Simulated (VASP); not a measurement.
Set up this calculation in VASP 6.6.1, as the native input.

- Task: single point
- Functional: revPBE
- Dispersion: D3(BJ)
- Potentials or basis: VASP PAW PBE potentials, release 64 (Ti_sv, C)
- Cutoff: 520 eV
- k mesh: 10 × 10 × 10
- Occupations: fermi-dirac, width 0.05 eV
- Spin: no spin polarisation
- Dipole correction: no
- Further INCAR settings: ALGO = Normal; EDIFF = 1e-07; NBANDS = 15

The structure of TiC lies in POSCAR:

```
TiC
1.0
    2.9889820431     -0.0000028364      0.0000000000
   -1.4944885652      2.5885357989      0.0000000000
    0.0000000000      0.0000000000      2.6752772680
Ti C
1 1
Direct
    0.0000000000      0.0000000000      0.5000000000
    0.3333333333      0.6666666667      0.0000000000
```

One way to write it, as run:

INCAR

```
  ALGO = Normal
  EDIFF = 1E-7
  ENCUT = 520
  GGA = RE
  ISIF = 2
  ISMEAR = -1
  IVDW = 12
  LASPH = True
  LCHARG = True
  LELF = True
  LREAL = False
  LVHAR = True
  LWAVE = False
  NBANDS = 15
  NELM = 60
  PREC = Accurate
  SIGMA = 0.05
```

KPOINTS

```
k-points
0
Gamma
  10 10 10
```

Potentials or basis: VASP PAW PBE potentials, release 64 (Ti_sv, C).

Command:

```bash
$ cat potpaw_PBE.64/Ti_sv/POTCAR potpaw_PBE.64/C/POTCAR > POTCAR
$ mpirun -np 1 vasp_std > vasp.out
```

Results of the run:

| Item | Value |
| --- | --- |
| Pressure | 0.1 GPa |
| Dispersion energy per atom | -0.837 eV |

Caveat: the PAW data sets were made with another functional, which shifts forces and pressure a little; pairwise dispersion overbinds metals, which lowers pressure and volume.

Wall time 9.7 s on 1 thread of Intel(R) Xeon(R) 6975P-C (Granite Rapids), with other jobs on the host, peak memory 0.16 GiB.
